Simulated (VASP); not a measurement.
TiAl3: relaxation of shape and atoms at fixed volume with r2SCAN

The system is TiAl3.

```
Ti Al
1.0
    -1.85354    1.85354    4.14622
     1.85354   -1.85354    4.14622
     1.85354    1.85354   -4.14622
Ti Al
1 3
Direct
  0.00000 0.00000 0.00000
  0.50000 0.50000 0.00000
  0.75000 0.25000 0.50000
  0.25000 0.75000 0.50000
```

| Property | Result |
| --- | --- |
| Program | VASP 6.6.1 |
| Task | relaxation of shape and atoms at fixed volume |
| Functional | r2SCAN |
| Potentials or basis | VASP PAW PBE potentials, release 64 (Ti_sv, Al) |
| Cutoff | 550 eV |
| k mesh | 16 × 16 × 16 |
| Occupations | gaussian, width 0.1 eV |
| Spin | no spin polarisation |
| Dipole correction | no |
| Further INCAR settings | ALGO = Normal; EDIFF = 1e-07; IBRION = 2; EDIFFG = -0.01; NSW = 50; ISIF = 4 |

```yaml
Energy_gained_by_relaxing: 0.0 meV/atom
Ionic_steps: 2
Pressure_after_relaxing: 13.0 GPa
Band_gap_on_the_k_mesh: zero (an odd number of electrons rules out a gap without spin polarisation)
```

Final structure:
```
Ti Al
1.0
    -1.85401    1.85401    4.14413
     1.85401   -1.85401    4.14413
     1.85401    1.85401   -4.14413
Ti Al
1 3
Direct
  0.00000 0.00000 0.00000
  0.50000 0.50000 0.00000
  0.75000 0.25000 0.50000
  0.25000 0.75000 0.50000
```

Levels at points of the mesh, in eV from the Fermi level:
```csv
k point,band 8,band 9,band 10,band 11,band 12,band 13,band 14
"(0.00, 0.00, 0.00)",-1.68,-1.43,-1.43,0.94,1.96,1.96,2.19
"(0.50, 0.00, 0.00)",-3.13,-1.24,-0.32,0.61,2.31,2.32,3.23
"(0.50, 0.50, 0.00)",-4.38,-3.10,-2.40,-1.17,2.21,2.51,2.96
"(0.50, 0.50, 0.50)",-1.02,-1.02,-0.34,0.82,0.82,1.10,3.39
```

Wall time 36 min on 4 MPI ranks on Oxide Virtual Turin-like Processor, on a shared host, peak memory 0.48 GiB a rank.

Caveat: the PAW data sets were made with another functional, which shifts forces and pressure a little.
